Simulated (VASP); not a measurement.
Crystal: MnHg.

```
Mn Hg
1.0
     3.28800    0.00000    0.00000
     0.00000    3.28800    0.00000
     0.00000    0.00000    3.31300
Mn Hg
1 1
Cartesian
  1.6440 1.6440 1.6565
  0.0000 0.0000 0.0000
```

```yaml
Program: VASP 6.6.1
Task: relaxation of cell and atoms
Functional: PBE
Potentials_or_basis: VASP PAW PBE potentials, release 64 (Mn_sv, Hg_sv_GW)
Cutoff: 680 eV
k_mesh: 12 × 12 × 12
Occupations: gaussian, width 0.1 eV
Spin: no spin polarisation
```

At the start: pressure -14.4 GPa; volume 17.91 Å³/atom.

Problem. Where does the relaxation end?

Solution. Over 8 steps the energy falls by 122.9 meV/atom and the volume is 15.55 Å³/atom (-13.1 %); space group Pm-3m (No. 221, to 0.1 Å) before and after.

Step by step:
| step | energy change (eV) | largest force (eV/Å) | pressure (GPa) | volume (Å³) |
| --- | --- | --- | --- | --- |
| 1 | 0.0000 | 0.0000 | -14.43 | 35.82 |
| 2 | -0.0799 | 0.0000 | 19.53 | 28.09 |
| 3 | -0.2458 | 0.0000 | -0.29 | 31.17 |
| 4 | -0.2458 | 0.0000 | 0.11 | 31.08 |
| 5 | -0.2458 | 0.0000 | -0.10 | 31.12 |
| 6 | -0.2458 | 0.0000 | -0.06 | 31.11 |
| 7 | -0.2458 | 0.0000 | -0.06 | 31.11 |
| 8 | -0.2459 | 0.0000 | -0.02 | 31.11 |

Final structure:
```yaml
crystal:
  lattice:
    - [3.14243, 0.00000, 0.00000]
    - [0.00000, 3.14243, 0.00000]
    - [0.00000, 0.00000, 3.15016]
  atoms:
    - { symbol: Mn, position: [0.50000, 0.50000, 0.50000] }
    - { symbol: Hg, position: [0.00000, 0.00000, 0.00000] }
```

Caveat: the run has no spin polarisation.

Cost: the PBE cell relaxation behind this (2 atoms in its input) needed 8.9 min of wall time on one MPI rank of Intel Xeon 6975P-C (Granite Rapids). Launch command: `mpirun -np 1 vasp_std > vasp.out`. The host was shared with other jobs, which can slow a run.
